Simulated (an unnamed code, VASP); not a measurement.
# AlN in VASP and in the unnamed code

```xyz
8
Lattice="-1.6378 2.8368 0.0000 0.0000 0.0000 4.1006 4.9135 2.8368 0.0000" Properties=species:S:1:pos:R:3 pbc="T T T"
Al    0.0000    1.7672    3.0755
Al    1.6378    4.7280    3.0755
Al    1.6378    0.9456    1.0252
Al    3.2757    3.7824    1.0252
N     0.0000    1.8912    1.0252
N     1.6378    4.7280    1.0252
N     1.6378    0.9456    3.0755
N     3.2757    3.7824    3.0755
```

Alike in both runs: task single point; functional LDA; k mesh 8 × 6 × 4; occupations gaussian, width 0.05 eV; no spin polarisation.

|  | VASP | unnamed code |
| --- | --- | --- |
| version | VASP 6.6.1 | unnamed code |
| potentials or method | VASP PAW LDA potentials, release 64 (Al, N), cutoff 520 eV | scalar-relativistic, plane waves, PAW |
| valence electrons in the cell | 32 | 32 |

```tsv
	VASP	unnamed code	unnamed code less VASP
gap on the k mesh at the Fermi level (eV)	3.57	3.56	-0.006
least direct gap on the mesh (eV)	3.57	3.56	-0.006
pressure (GPa)	1.3	0.6	-0.65
traceless stress, the component that is largest in VASP (GPa)	3.22	3.05	-0.174
rms of the force components (eV/Å)	0.511	0.502	-0.0087
```

LDA's correlation is that of Perdew and Zunger in VASP and of Perdew and Wang (1992) in the unnamed code. Atom by atom the forces differ by 0.010 eV/Å (rms over components).

How long it took:

- unnamed code: 12 s of wall time on 2 threads of an Arm Neoverse N1, started by `dft run input.yaml --threads 2 --pin off --max-ram 4096MiB --backend cpu --events-out ev --progress --plain --runs-dir out`.

Each time is that of a single run on a host shared with other jobs, which can slow it. A time includes anything else that the run computed. The unnamed code was a development build. These times show the scale of the cost.
